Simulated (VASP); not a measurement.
# Ag in VASP: notebook

The runs below take Ag through single point, with PBE.

Program: VASP 6.6.1. These are calculated values, not measurements. Logs are shortened: lines on timing, memory, paths and dates and some standing lists are left out, and cuts for length are marked.

## Step 1: The cell of the first run

The cell holds a slab with vacuum, 28 atoms: a = 8.803 Å, b = 8.803 Å, c = 16.150 Å, α = 90.00°, β = 90.00°, γ = 90.00°.

## Step 2: Single point, PBE

INCAR

```
SYSTEM = Ag
PREC = Accurate ; ENCUT = 520
EDIFF = 1E-6 ; ISMEAR = 0
SIGMA = 0.1 ; LREAL = Auto
LASPH = .TRUE. ; NELM = 100
ALGO = Normal ; ISIF = 2
LWAVE = .FALSE. ; LCHARG = .FALSE.
GGA = PE ; NBANDS = 174
LUSENCCL = .FALSE.
```

KPOINTS

```
Automatic mesh
0
G
  3 3 1
  0 0 0
```

POSCAR

```
Ag
1.0
    8.8034794258      0.0000000000      0.0000000000
    0.0000000000      8.8034794258      0.0000000000
    0.0000000000      0.0000000000     16.1500000000
Ag
28
Direct
    0.0000000000      0.0000000000      0.3715170300
    0.3333333300      0.0000000000      0.3715170300
    0.6666666700      0.0000000000      0.3715170300
    0.0000000000      0.3333333300      0.3715170300
    0.3333333300      0.3333333300      0.3715170300
    0.6666666700      0.3333333300      0.3715170300
    0.0000000000      0.6666666700      0.3715170300
    0.3333333300      0.6666666700      0.3715170300
    0.6666666700      0.6666666700      0.3715170300
    0.1666585461      0.1666625660      0.4968820228
    0.4983481994      0.1666574991      0.4970892137
    0.8350304964      0.1666586806      0.4971162618
    0.1666488953      0.4983373030      0.4970949870
    0.4988955125      0.4988882736      0.4970542566
    0.8344702071      0.4988829973      0.4970761759
    0.1666500713      0.8350187619      0.4971085372
    0.4988932703      0.8344608053      0.4970651740
    0.8344741083      0.8344677482      0.4970871953
   -0.0026267872     -0.0026112138      0.6252600986
    0.3360255629     -0.0027541586      0.6251782495
    0.6666969412      0.0008526315      0.6224900927
   -0.0026994097      0.3359786623      0.6252198613
    0.3360927366      0.3361161480      0.6251352516
    0.6666948904      0.3324857272      0.6224910078
    0.0008549723      0.6666823363      0.6224898115
    0.3324884704      0.6666802787      0.6224916530
    0.6666646927      0.6666656766      0.6209615125
    0.1671860168      0.1669263761      0.7385906325
```

Potentials or basis: VASP PAW PBE potentials, release 64 (Ag).

Launch:

```
cat potpaw_PBE.64/Ag/POTCAR > POTCAR
mpirun -np 1 vasp_std > vasp.out
```

OUTCAR:

```text
SYSTEM = Ag
   PREC = Accurate
   ENCUT = 520
   EDIFF = 1E-6
   ISMEAR = 0
   LREAL = Auto
   LASPH = .TRUE.
   NELM = 100
   ISIF = 2
   GGA = PE

 ion  position               nearest neighbor table
   1  0.000  0.000  0.372-  18 2.89  16 2.89  12 2.89  10 2.90   2 2.93   3 2.93   4 2.93   7 2.93

   2  0.333  0.000  0.372-  17 2.89  11 2.89  16 2.89  10 2.90   5 2.93   8 2.93   1 2.93   3 2.93

   3  0.667  0.000  0.372-  17 2.90  18 2.90  11 2.91  12 2.91   6 2.93   9 2.93   1 2.93   2 2.93
[... 45 lines left out ...]
  26  0.332  0.667  0.622-  16 2.90  13 2.90  17 2.90  14 2.90  23 2.91  20 2.91  25 2.92  27 2.94

  27  0.667  0.667  0.621-  18 2.89  15 2.89  17 2.89  14 2.89  26 2.94  24 2.94  21 2.94  25 2.94

  28  0.167  0.167  0.739-  23 2.79  20 2.79  22 2.79  19 2.80

  LATTYP: Found a simple tetragonal cell.
 ALAT       =     8.8034794258
 C/A-ratio  =     1.8345019303

  Lattice vectors:

 A1 = (   8.8034794258,   0.0000000000,   0.0000000000)
 A2 = (   0.0000000000,   8.8034794258,   0.0000000000)
 A3 = (   0.0000000000,   0.0000000000,  16.1500000000)

Analysis of symmetry for initial positions (statically):
=====================================================================
 Subroutine PRICEL returns:
 Original cell was already a primitive cell.

 Routine SETGRP: Setting up the symmetry group for a
 simple tetragonal supercell.

 Subroutine GETGRP returns: Found  1 space group operations
 (whereof  1 operations were pure point group operations)
 out of a pool of 16 trial point group operations.

The static configuration has the point symmetry C_1 .

Analysis of symmetry for dynamics (positions and initial velocities):
=====================================================================
 Subroutine PRICEL returns:
 Original cell was already a primitive cell.

 Routine SETGRP: Setting up the symmetry group for a
 simple tetragonal supercell.

 Subroutine GETGRP returns: Found  1 space group operations
 (whereof  1 operations were pure point group operations)
 out of a pool of 16 trial point group operations.

The dynamic configuration has the point symmetry C_1 .

 Subroutine INISYM returns: Found  1 space group operations
 (whereof  1 operations are pure point group operations),
 and found     1 'primitive' translations

----------------------------------------------------------------------------------------

[... 129 lines left out ...]
   NFREE  =      0    steps in history (QN), initial steepest desc. (CG)
   ISIF   =      2    stress and relaxation
   ISYM   =      2    0-nonsym 1-usesym 2-fastsym
   POTIM  = 0.5000    time-step for ionic-motion
   TEBEG  =    0.0;   TEEND  =   0.0 temperature during run
   PSTRESS=    0.0 pullay stress
   NELECT =     308.0000    total number of electrons
   NUPDOWN=      -1.0000    fix difference up-down
   EMIN   =  10.00;   EMAX   =-10.00  energy-range for DOS
   EFERMI =   0.00;   METHOD = LEGACY
   ISMEAR =     0;   SIGMA  =   0.10  broadening in eV -4-tet -1-fermi 0-gaus
   EFERMI_NEDOS =   21; number of points for ismear=-14 and -15
   IALGO  =     38    algorithm
   IMIX   =      4    mixing-type and parameters
     AMIX     =   0.40;   BMIX     =  1.00
     AMIX_MAG =   1.60;   BMIX_MAG =  1.00
  volume/ion in A,a.u.               =      44.70       301.66
  Fermi-wavevector in a.u.,A,eV,Ry     =   1.025883  1.938638 14.319271  1.052437
  Thomas-Fermi vector in A             =   2.159747
   LORBIT       =      0    0 simple, 1 ext, 2 COOP (PROOUT), +10 PAW based schemes
   GGA     = PE    functional components
   LHFCALC =     F    Hartree Fock is set to
   AEXX    =    0.0000 exact exchange contribution
   IVDW    =     0    specifies the selected vdW correction
   LEPSILON=     F    determine dielectric tensor
   LRPA    =     F    only Hartree local field effects (RPA)
 non-spin polarized calculation
 Gauss-broadening in eV      SIGMA  =   0.10
  energy-cutoff  :      520.00
  volume of cell :     1251.65
 maximum number of plane-waves:     33721
 NGX is ok and might be reduce to    70

 number of electron     307.9999999 magnetization

 Free energy of the ion-electron system (eV)
  ---------------------------------------------------
  ext. energy  EPLUGINS =         0.00000000
  ---------------------------------------------------
  free energy    TOTEN  =       -67.96452441 eV

  energy without entropy =      -67.94413258  energy(sigma->0) =      -67.95432849

 E-fermi :   0.6570     XC(G=0):  -5.8336

 val. band max:        0.6095366508   @ k =   0.3333   0.0000   0.0000
 cond. band min:       0.8757049127   @ k =   0.3333   0.0000   0.0000
 fundamental gap:      0.2661682619
 Fermi energy:         0.6569961750

 k-point     1 :       0.0000    0.0000    0.0000
  band No.  band energies     occupation
      1      -6.1073      2.00000
      2      -5.2067      2.00000
      3      -5.1922      2.00000
      4      -5.1822      2.00000
      5      -5.1822      2.00000
      6      -5.1446      2.00000
[... 834 lines left out ...]
    165       2.5447      0.00000
    166       2.5625      0.00000
 [bands above 166 left out]

------------------------ aborting loop because EDIFF is reached ----------------------------------------

  FORCE on cell =-STRESS in cart. coord.  units (eV):
  Direction    XX          YY          ZZ          XY          YZ          ZX
  --------------------------------------------------------------------------------------
  -------------------------------------------------------------------------------------
  Total       -8.2735912     -8.2727341     -0.5773593     -0.0056286     -0.0130517     -0.0208248
  in kB      -10.5906693    -10.5895722     -0.7390528     -0.0072049     -0.0167069     -0.0266570
  external PRESSURE =      -7.3064315 kB  Pullay stress =       0.0000000 kB

 VOLUME and BASIS-vectors are now :
 -----------------------------------------------------------------------------
  energy-cutoff  :      520.00
  volume of cell :     1251.65
      direct lattice vectors                 reciprocal lattice vectors
     8.803479426  0.000000000  0.000000000     0.113591451  0.000000000  0.000000000
     0.000000000  8.803479426  0.000000000     0.000000000  0.113591451  0.000000000
     0.000000000  0.000000000 16.150000000     0.000000000  0.000000000  0.061919505

 POSITION                                       TOTAL-FORCE (eV/Angst)
 -----------------------------------------------------------------------------------
      0.00000      0.00000      6.00000        -0.011552     -0.011414     -0.012893
      2.93449      0.00000      6.00000         0.010488     -0.011440     -0.009175
      5.86899      0.00000      6.00000         0.000517      0.000272      0.007724
      0.00000      2.93449      6.00000        -0.011566      0.010576     -0.009188
      2.93449      2.93449      6.00000         0.008010      0.008110     -0.010534
      5.86899      2.93449      6.00000         0.002996     -0.003640      0.006244
[... 20 lines left out ...]
      5.86897      5.86898     10.02853         0.002415      0.002528     -0.005974
      1.47182      1.46953     11.92824        -0.003554     -0.001276     -0.024485
 -----------------------------------------------------------------------------------
    total drift:                                0.007652      0.005675     -0.028889

  FREE ENERGIE OF THE ION-ELECTRON SYSTEM (eV)
  ---------------------------------------------------
  free  energy   TOTEN  =       -67.9645244077 eV

  energy  without entropy=      -67.9441325751  energy(sigma->0) =      -67.95432849
```

Run time: 3.5 min. Hardware: 1 × NVIDIA H100 80GB with 1 thread of AMD EPYC 7R13 (Zen 3), shared host; peak memory 2.1 GiB.

Results:

```
Free energy            : -67.9645 eV
Largest force          : 0.071 eV/Å
Band gap on the k mesh : zero (bands 154 and 155 overlap by 1.09 eV)
```

Forces on the atoms (eV/Å):
```
Ag  -0.012 -0.011 -0.013
Ag   0.010 -0.011 -0.009
Ag   0.001  0.000  0.008
Ag  -0.012  0.011 -0.009
Ag   0.008  0.008 -0.011
Ag   0.003 -0.004  0.006
Ag   0.000  0.000  0.008
Ag  -0.004  0.003  0.006
Ag   0.003  0.003  0.071
Ag   0.002  0.002  0.007
Ag  -0.007  0.000 -0.001
Ag   0.004  0.002  0.000
Ag   0.000 -0.007 -0.001
Ag   0.000  0.000 -0.004
Ag  -0.002 -0.001 -0.003
Ag   0.002  0.004  0.001
Ag  -0.002 -0.002 -0.003
Ag  -0.001 -0.001  0.002
Ag   0.002  0.001  0.001
Ag   0.002 -0.002  0.001
Ag   0.001  0.005 -0.008
Ag  -0.001  0.001  0.002
Ag   0.003  0.002  0.001
Ag   0.002 -0.007 -0.007
Ag   0.005  0.001 -0.008
Ag  -0.007  0.002 -0.007
Ag   0.002  0.003 -0.006
Ag  -0.004 -0.001 -0.024
```

Levels at points of the mesh, in eV from the Fermi level:
| k point | band 152 | band 153 | band 154 | band 155 | band 156 | band 157 | band 158 | band 159 |
| --- | --- | --- | --- | --- | --- | --- | --- | --- |
| (0.00, 0.00, 0.00) | -1.17 | -1.13 | -1.13 | -0.85 | 0.44 | 0.89 | 0.89 | 0.99 |

Caveat: there is no dipole correction, which matters where the two faces differ.

## Step 3: Single point, PBE

INCAR

```
PREC = Accurate
ENCUT = 520
EDIFF = 1E-6
ISMEAR = 0
SIGMA = 0.1
LREAL = Auto
LASPH = True
NELM = 100
ALGO = Normal
ISIF = 2
LWAVE = False
LCHARG = False
GGA = PE
NBANDS = 174
LUSENCCL = False
```

KPOINTS

```
regular mesh
0
Gamma
  3 3 1
```

POSCAR

```
Ag
1.0
    8.8034794258      0.0000000000      0.0000000000
    0.0000000000      8.8034794258      0.0000000000
    0.0000000000      0.0000000000     16.1500000000
Ag
28
Direct
    0.0000000000      0.0000000000      0.3715170279
    0.3333333172      0.0000000000      0.3715170279
    0.6666666344      0.0000000000      0.3715170279
    0.0000000000      0.3333333172      0.3715170279
    0.3333333172      0.3333333172      0.3715170279
    0.6666666344      0.3333333172      0.3715170279
    0.0000000000      0.6666666344      0.3715170279
    0.3333333172      0.6666666344      0.3715170279
    0.6666666344      0.6666666344      0.3715170279
    0.1666585368      0.1666626261      0.4968820433
    0.4983481857      0.1666575145      0.4970892260
    0.8350305197      0.1666586504      0.4971162848
    0.1666488815      0.4983372810      0.4970949845
    0.4988954693      0.4988883131      0.4970542415
    0.8344701731      0.4988829743      0.4970761610
    0.1666500175      0.8350187062      0.4971085449
    0.4988933111      0.8344608586      0.4970651393
    0.8344741488      0.8344677876      0.4970871827
   -0.0026268023     -0.0026112403      0.6252601238
    0.3360255482     -0.0027541383      0.6251782663
    0.6666969633      0.0008526174      0.6224900929
   -0.0026993872      0.3359786349      0.6252198762
    0.3360927943      0.3361161942      0.6251352322
    0.6666949187      0.3324856978      0.6224910217
    0.0008550029      0.6666823100      0.6224897833
    0.3324884240      0.6666802654      0.6224916409
    0.6666647034      0.6666657257      0.6209614861
    0.1671860555      0.1669263855      0.7385906502
```

Potentials or basis: VASP PAW PBE potentials, release 64 (Ag).

Launch:

```
cat potpaw_PBE.64/Ag/POTCAR > POTCAR
mpirun -np 1 vasp_std > vasp.out
```

It took 4.3 min on 1 × NVIDIA H100 80GB with 1 thread of AMD EPYC 7R13 (Zen 3), shared host; peak memory 2.1 GiB.

It converged, with:

```yaml
Free_energy: -67.9645 eV
Largest_force: 0.071 eV/Å
Band_gap_on_the_k_mesh: zero (bands 154 and 155 overlap by 1.09 eV)
```

Forces in eV/Å, atoms in the order of the input:
```
Ag  -0.012 -0.011 -0.013
Ag   0.010 -0.011 -0.009
Ag   0.001  0.000  0.008
Ag  -0.012  0.011 -0.009
Ag   0.008  0.008 -0.011
Ag   0.003 -0.004  0.006
Ag   0.000  0.000  0.008
Ag  -0.004  0.003  0.006
Ag   0.003  0.003  0.071
Ag   0.002  0.002  0.007
Ag  -0.007  0.000 -0.001
Ag   0.004  0.002  0.000
Ag   0.000 -0.007 -0.001
Ag   0.000  0.000 -0.004
Ag  -0.002 -0.001 -0.003
Ag   0.002  0.004  0.001
Ag  -0.002 -0.002 -0.003
Ag  -0.001 -0.001  0.002
Ag   0.002  0.001  0.001
Ag   0.002 -0.002  0.001
Ag   0.001  0.005 -0.008
Ag  -0.001  0.001  0.002
Ag   0.003  0.002  0.001
Ag   0.002 -0.007 -0.007
Ag   0.005  0.001 -0.008
Ag  -0.007  0.002 -0.007
Ag   0.002  0.003 -0.006
Ag  -0.004 -0.001 -0.024
```

Levels at points of the mesh, in eV from the Fermi level:
```csv
k point,band 152,band 153,band 154,band 155,band 156,band 157,band 158,band 159
"(0.00, 0.00, 0.00)",-1.17,-1.13,-1.13,-0.85,0.44,0.89,0.89,0.99
```

Caveat: there is no dipole correction, which matters where the two faces differ.

(Continued in part 2 of 2.)

The gap in the log of VASP goes by the Fermi energy; the results here count the filled bands.